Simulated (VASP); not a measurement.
Here is a VASP 6.6.1 calculation.

Contents of INCAR:

```
SYSTEM = Fe
PREC = Accurate
ENCUT = 520
EDIFF = 1E-7
ISMEAR = -1
SIGMA = 0.08
LREAL = .False.
LASPH = .True.
NELM = 60
ALGO = Normal
ISIF = 2
LWAVE = .False.
LCHARG = .False.
GGA = PE
NBANDS = 15
```

The input KPOINTS:

```
Automatic mesh
0
Gamma
  17 17 10
  0 0 0
```

Contents of POSCAR:

```
Fe
1.0
    2.4818982858      0.0000000000      0.0000000000
   -1.2409491429      2.1493869651      0.0000000000
    0.0000000000      0.0000000000      3.9172856485
Fe
2
Direct
    0.3333333333      0.6666666667      0.2500000000
    0.6666666667      0.3333333333      0.7500000000
```

Potentials or basis: VASP PAW PBE potentials, release 64 (Fe).

Run with:

```console
$ cat potpaw_PBE.64/Fe/POTCAR > POTCAR
$ mpirun -np 1 vasp_std > vasp.out
```

Task: Predict the band gap on the k mesh.

Result: Zero (band 8 reaches 7.42 eV, above the bottom of band 9 at 5.68 eV).

Task: Predict the pressure.

Result: -6.9 GPa.

Stress tensor (GPa, compression positive):
```
-7.06  0.00  0.00
 0.00 -7.06  0.00
 0.00  0.00 -6.71
```

Caveat: the run has no spin polarisation. Spin polarisation is off, so any magnetic state and its effect on volume and gap are missing.

The PBE single point behind this (2 atoms in its input) took 40 s of wall time on one MPI rank of Intel Xeon Platinum 8488C (Sapphire Rapids). The host was shared with other jobs.
